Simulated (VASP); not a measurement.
# Cu in VASP: notebook, part 2 of 2

VASP 6.6.1. Earlier steps stand in the parts before.

## 3. Single point, r2SCAN

POSCAR

```
Cu
1.0
   -1.4471553690      1.4337440392      1.3601266570
    1.4472463215     -1.4399025159      1.3666790560
    1.4638359032      1.4565830501     -1.3665836942
Cu
1
Direct
   -0.0017728543     -0.0219278576      0.0249258529
```

INCAR.step1

```
SYSTEM = Cu
ALGO = Normal
EDIFF = 1E-4
ENCUT = 520
GGA = PE
ISMEAR = 0
LASPH = .TRUE.
LCHARG = .FALSE.
LREAL = .FALSE.
LWAVE = .TRUE.
NBANDS = 12
NELM = 80
PREC = Accurate
SIGMA = 0.1
```

INCAR.step2

```
SYSTEM = Cu
ALGO = Normal
EDIFF = 1E-6
ENCUT = 520
ISIF = 2
ISMEAR = 0
ISTART = 1
LASPH = .TRUE.
LCHARG = .FALSE.
LMIXTAU = .TRUE.
LREAL = .FALSE.
LWAVE = .FALSE.
METAGGA = R2SCAN
NBANDS = 12
NELM = 80
PREC = Accurate
SIGMA = 0.1
```

KPOINTS

```
k-points
0
G
  10 10 10
  0 0 0
```

Potentials or basis: VASP PAW PBE potentials, release 64 (Cu).

On the command line:

```
cat potpaw_PBE.64/Cu/POTCAR > POTCAR
cp INCAR.step1 INCAR
mpirun -np 1 vasp_std > vasp.out
cp INCAR.step2 INCAR
mpirun -np 1 vasp_std > vasp.out
```

OUTCAR:

```text
SYSTEM = Cu
   EDIFF = 1E-6
   ENCUT = 520
   ISIF = 2
   ISMEAR = 0
   ISTART = 1
   LASPH = .TRUE.
   LREAL = .FALSE.
   METAGGA = R2SCAN
   NELM = 80
   PREC = Accurate

 ion  position               nearest neighbor table
   1  0.998  0.978  0.025-

  LATTYP: Found a triclinic cell.
 ALAT       =     6.4703896735
 B/A-ratio  =     0.6303573513
 C/A-ratio  =     0.3827107509
 COS(alpha) =     0.0041851624
 COS(beta)  =     0.2701058063
 COS(gamma) =     0.9478165318

[... 544 lines left out ...]
     11      36.0705      0.00000
     12      38.2727      0.00000

 [... further k-points ...]

------------------------ aborting loop because EDIFF is reached ----------------------------------------

  FORCE on cell =-STRESS in cart. coord.  units (eV):
  Direction    XX          YY          ZZ          XY          YZ          ZX
  --------------------------------------------------------------------------------------
  -------------------------------------------------------------------------------------
  Total        0.1189763      0.0624770      0.0108197     -0.0676558     -0.0003658      0.0019611
  in kB       16.6173628      8.7261246      1.5111800     -9.4494527     -0.0510912      0.2739017
  external PRESSURE =       8.9515558 kB  Pullay stress =       0.0000000 kB

 VOLUME and BASIS-vectors are now :
 -----------------------------------------------------------------------------
  energy-cutoff  :      520.00
  volume of cell :       11.47
      direct lattice vectors                 reciprocal lattice vectors
    -1.447155369  1.433744039  1.360126657    -0.001999288  0.346814171  0.367512810
     1.447246321 -1.439902516  1.366679056     0.343509511 -0.001163200  0.366715380
     1.463835903  1.456583050 -1.366583694     0.341543640  0.344012211  0.000765558

 POSITION                                       TOTAL-FORCE (eV/Angst)
 -----------------------------------------------------------------------------------
      0.00741      0.05918      2.66036         0.000000     -0.000000      0.000000
 -----------------------------------------------------------------------------------
    total drift:                               -0.000149     -0.000242     -0.001197

  FREE ENERGIE OF THE ION-ELECTRON SYSTEM (eV)
  ---------------------------------------------------
  free  energy   TOTEN  =       -10.7702865217 eV

  energy  without entropy=      -10.7659123002  energy(sigma->0) =      -10.76809941
```

OSZICAR.step1:

```text
N       E                     dE             d eps       ncg     rms          rms(c)
DAV:   1     0.432593927250E+02    0.43259E+02   -0.52978E+03 13176   0.157E+03
DAV:   2    -0.320660404988E+01   -0.46466E+02   -0.42874E+02 12444   0.207E+02
DAV:   3    -0.457826202448E+01   -0.13717E+01   -0.13577E+01 14012   0.406E+01
DAV:   4    -0.458647855046E+01   -0.82165E-02   -0.82155E-02 13456   0.281E+00
DAV:   5    -0.458655557099E+01   -0.77021E-04   -0.77020E-04 14100   0.274E-01    0.770E+00
DAV:   6    -0.401753491835E+01    0.56902E+00   -0.13528E+01 14116   0.712E+01    0.379E+00
DAV:   7    -0.367451344260E+01    0.34302E+00   -0.21671E+00 14204   0.281E+01    0.698E-01
DAV:   8    -0.366006194963E+01    0.14451E-01   -0.86495E-03 16288   0.946E-01    0.183E-01
DAV:   9    -0.365945159806E+01    0.61035E-03   -0.33493E-03 13856   0.985E-01    0.291E-02
DAV:  10    -0.365945513189E+01   -0.35338E-05   -0.39542E-05  8336   0.115E-01
   1 F= -.36594551E+01 E0= -.36572105E+01  d E =-.448924E-02
```

It took 3.4 min on 1 thread of Intel Xeon Platinum 8259CL at 2.50GHz (Skylake/Cascade Lake), shared host; peak memory 0.18 GiB.

Results:

```yaml
Free_energy: -10.7703 eV
Pressure: 0.9 GPa
Band_gap_on_the_k_mesh: zero (an odd number of electrons rules out a gap without spin polarisation)
```

Stress tensor (GPa, compression positive):
```
 1.66 -0.94  0.03
-0.94  0.87 -0.01
 0.03 -0.01  0.15
```

Caveat: the PAW data sets were made with another functional, which shifts forces and pressure a little.

## 4. Single point, r2SCAN

POSCAR

```
Cu
1.0
   -1.4427933200      1.4427933200      1.3760814500
    1.4427933200     -1.4427933200      1.3760814500
    1.4427933200      1.4427933200     -1.3760814500
Cu
1
Direct
    0.0000000000      0.0000000000      0.0000000000
```

INCAR.step1

```
SYSTEM = Cu
  PREC = Accurate
  ENCUT = 520
  ISMEAR = 0
  SIGMA = 0.1
  LREAL = .False.
  LASPH = .True.
  NELM = 80
  NBANDS = 12
  GGA = PE
  ALGO = Normal
  EDIFF = 1E-4
  LWAVE = .True.
  LCHARG = .False.
```

INCAR.step2

```
SYSTEM = Cu
  PREC = Accurate
  ENCUT = 520
  EDIFF = 1E-6
  ISMEAR = 0
  SIGMA = 0.1
  LREAL = .False.
  LASPH = .True.
  NELM = 80
  ALGO = Normal
  ISIF = 2
  LWAVE = .False.
  LCHARG = .True.
  METAGGA = R2SCAN
  LMIXTAU = .True.
  LELF = .True.
  LVHAR = .True.
  NBANDS = 12
  ISTART = 1
```

KPOINTS

```
Automatic mesh
0
Gamma
  20 20 20
  0 0 0
```

On the command line:

```
cat potpaw_PBE.64/Cu/POTCAR > POTCAR
cp INCAR.step1 INCAR
mpirun -np 1 vasp_std > vasp.out
cp INCAR.step2 INCAR
mpirun -np 1 vasp_std > vasp.out
```

It took 4.6 min on 1 thread of Intel Xeon Platinum 8259CL at 2.50GHz (Skylake/Cascade Lake), shared host; peak memory 0.19 GiB.

Results (log left out):

| Quantity | Value |
| --- | --- |
| Free energy | -10.7895 eV |
| Pressure | 1.0 GPa |
| Band gap on the k mesh | zero (an odd number of electrons rules out a gap without spin polarisation) |

Stress tensor (GPa, compression positive):
```
1.11 0.00 0.00
0.00 1.11 0.00
0.00 0.00 0.70
```

Levels at points of the mesh, in eV from the Fermi level:
| k point | band 2 | band 3 | band 4 | band 5 | band 6 | band 7 | band 8 | band 9 | band 10 | band 11 |
| --- | --- | --- | --- | --- | --- | --- | --- | --- | --- | --- |
| (0.00, 0.00, 0.00) | -3.44 | -3.24 | -3.24 | -2.37 | -2.17 | 25.85 | 25.85 | 27.17 | 30.15 | 30.32 |
| (0.50, 0.00, 0.00) | -4.16 | -2.28 | -2.06 | -1.46 | -0.55 | 4.95 | 18.13 | 18.40 | 22.13 | 25.42 |
| (0.50, 0.50, 0.00) | -3.91 | -2.43 | -2.20 | -1.49 | -0.94 | 4.41 | 19.40 | 19.89 | 23.37 | 26.54 |
| (0.50, 0.50, 0.50) | -4.97 | -1.66 | -1.66 | -1.61 | 8.18 | 8.18 | 10.11 | 13.72 | 14.43 | 17.67 |

Caveat: the PAW data sets were made with another functional, which shifts forces and pressure a little.

## 5. Single point, r2SCAN

POSCAR is that of step 4.

INCAR.step1

```
SYSTEM = Cu
  ALGO = Normal
  EDIFF = 1E-4
  ENCUT = 520
  GGA = PE
  ISMEAR = 0
  LASPH = .TRUE.
  LCHARG = .FALSE.
  LREAL = .FALSE.
  LWAVE = .TRUE.
  NBANDS = 12
  NELM = 80
  PREC = Accurate
  SIGMA = 0.01
```

INCAR.step2

```
SYSTEM = Cu
  ALGO = Normal
  EDIFF = 1E-7
  ENCUT = 520
  ISIF = 2
  ISMEAR = 0
  ISTART = 1
  LASPH = .TRUE.
  LCHARG = .FALSE.
  LMIXTAU = .TRUE.
  LREAL = .FALSE.
  LWAVE = .FALSE.
  METAGGA = R2SCAN
  NBANDS = 12
  NELM = 80
  PREC = Accurate
  SIGMA = 0.01
```

KPOINTS

```
k-points
0
G
  20 20 20
  0 0 0
```

On the command line:

```
cat potpaw_PBE.64/Cu/POTCAR > POTCAR
cp INCAR.step1 INCAR
mpirun -np 1 vasp_std > vasp.out
cp INCAR.step2 INCAR
mpirun -np 1 vasp_std > vasp.out
```

Run time: 4.5 min. Hardware: 1 thread of Intel Xeon Platinum 8259CL at 2.50GHz (Skylake/Cascade Lake), shared host; peak memory 0.19 GiB.

The run converged. Its results:

```yaml
Free_energy: -10.7881 eV
Pressure: 0.9 GPa
Band_gap_on_the_k_mesh: zero (an odd number of electrons rules out a gap without spin polarisation)
```

Stress tensor (GPa, compression positive):
```
1.10 0.00 0.00
0.00 1.10 0.00
0.00 0.00 0.58
```

Levels at points of the mesh, in eV from the Fermi level:
| k point | band 3 | band 4 | band 5 | band 6 | band 7 | band 8 | band 9 | band 10 |
| --- | --- | --- | --- | --- | --- | --- | --- | --- |
| (0.00, 0.00, 0.00) | -3.24 | -3.24 | -2.37 | -2.17 | 25.85 | 25.85 | 27.17 | 30.15 |
| (0.50, 0.00, 0.00) | -2.28 | -2.06 | -1.46 | -0.55 | 4.95 | 18.13 | 18.40 | 22.13 |
| (0.50, 0.50, 0.00) | -2.43 | -2.20 | -1.49 | -0.94 | 4.41 | 19.40 | 19.89 | 23.37 |
| (0.50, 0.50, 0.50) | -1.66 | -1.66 | -1.61 | 8.18 | 8.18 | 10.11 | 13.72 | 14.43 |

Caveat: the PAW data sets were made with another functional, which shifts forces and pressure a little.

## 6. Overview

| cell | k mesh | smearing | gap on the mesh (eV) | pressure (GPa) |
| --- | --- | --- | --- | --- |
| a = 2.461 Å, angles 108.2, 108.2, 112.0°, 1 atom | 16 × 16 × 16 | gaussian 0.1 eV | none | 0.9 |
| a = 2.449, b = 2.457, c = 2.476 Å, angles 107.7, 108.1, 112.5°, 1 atom | 10 × 10 × 10 | gaussian 0.1 eV | none | 0.9 |
| a = 2.461 Å, angles 108.2, 108.2, 112.0°, 1 atom | 20 × 20 × 20 | gaussian 0.1 eV | none | 1.0 |
| a = 2.461 Å, angles 108.2, 108.2, 112.0°, 1 atom | 20 × 20 × 20 | gaussian 0.01 eV | none | 0.9 |

Alike in all rows: task single point; level r2SCAN; potentials or basis VASP PAW PBE potentials, release 64 (Cu); no spin polarisation; cutoff (eV) 520.

Caveats: the PAW data sets were made with another functional, which shifts forces and pressure a little.

Absolute energies hang on the potentials; compare differences alone.
